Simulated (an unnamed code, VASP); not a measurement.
## BN in VASP and in the unnamed code

POSCAR

```
BN
1.0
    0.0000000000      1.8409219587      1.7893037172
    1.8409219587      0.0000000000      1.7893037172
    1.8409219587      1.8409219587      0.0000000000
B N
1 1
Direct
    0.0000000000      0.0000000000      0.0000000000
    0.2500000000      0.2500000000      0.2500000000
```

The input INCAR.step1:

```
SYSTEM = BN
ALGO = Normal ; EDIFF = 1E-5
ENCUT = 1460 ; GGA = PE
GGA_COMPAT = .FALSE. ; ISMEAR = 0
LASPH = .TRUE. ; LCHARG = .FALSE.
LREAL = .FALSE. ; LWAVE = .TRUE.
NBANDS = 11 ; NELM = 120
PREC = Accurate ; SIGMA = 0.01
```

File INCAR.step2:

```
SYSTEM = BN
ALGO = Normal ; EDIFF = 1E-6
ENCUT = 1460 ; GGA_COMPAT = .FALSE.
ISIF = 2 ; ISMEAR = 0
ISTART = 1 ; LASPH = .TRUE.
LCHARG = .FALSE. ; LMIXTAU = .TRUE.
LREAL = .FALSE. ; LWAVE = .FALSE.
METAGGA = R2SCAN ; NBANDS = 11
NELM = 120 ; PREC = Accurate
SIGMA = 0.01
```

The input KPOINTS:

```
k-points
0
G
  12 12 12
  0 0 0
```

Input for the unnamed code:

```yaml
crystal:
  lattice:
    - [0.0, 1.8409219587, 1.7893037172]
    - [1.8409219587, 0.0, 1.7893037172]
    - [1.8409219587, 1.8409219587, 0.0]
  atoms:
    - { symbol: B, position: [0.0, 0.0, 0.0] }
    - { symbol: "N", position: [0.25, 0.25, 0.25] }
kpoints:
  mp_grid: { grid: [12, 12, 12] }
  band_path:
    path:
      - [0.0, 0.0, 0.0]
      - [-0.5, -0.5, 0.0]
      - [-0.375, -0.375, 0.25]
      - [-0.375, 0.0, 0.375]
      - [0.0, 0.0, 0.5]
      - [-0.5, -0.25, 0.25]
    npoints: 1
hamiltonian:
  xc: r2scan
scf:
  occupations: { method: fixed }
  n_extra_bands: 4
output:
  forces: true
  stress: true
  eigenvalues: true
```

Change from the starting cell: epitaxial_xy strain +2.0%.

Alike in both runs: task single point; functional r2SCAN; k mesh 12 × 12 × 12; no spin polarisation.

|  | VASP | unnamed code |
| --- | --- | --- |
| version | VASP 6.6.1 | unnamed code |
| potentials or method | VASP PAW PBE potentials, release 64 (B_h, N_h) | plane waves, PAW |
| plane-wave cutoff (eV) | 1460 | 500 |
| occupations | gaussian, width 0.01 eV | fixed |
| valence electrons in the cell | 8 | 8 |

```tsv
	VASP	unnamed code	unnamed code less VASP
gap on the k mesh at the Fermi level (eV)	4.46	4.47	+0.006
pressure (GPa)	-11.9	-11.4	+0.41
traceless stress, the component that is largest in VASP (GPa)	11.47	11.44	-0.026
```

VASP's potentials were made for PBE, not for r2SCAN.

Cost of the runs:

- unnamed code: 4.5 s of wall time on 4 threads of an Intel Xeon at 2.5 GHz (Skylake/Cascade Lake), started by `dft run input.yaml --threads 4 --pin off --max-ram 4608MiB --backend cpu --events-out ev --progress --plain --runs-dir out`.

Each run was timed once on a host shared with other jobs, which can slow it. A time includes anything else that the run computed. The unnamed code was a development build. These times show the scale of the cost.
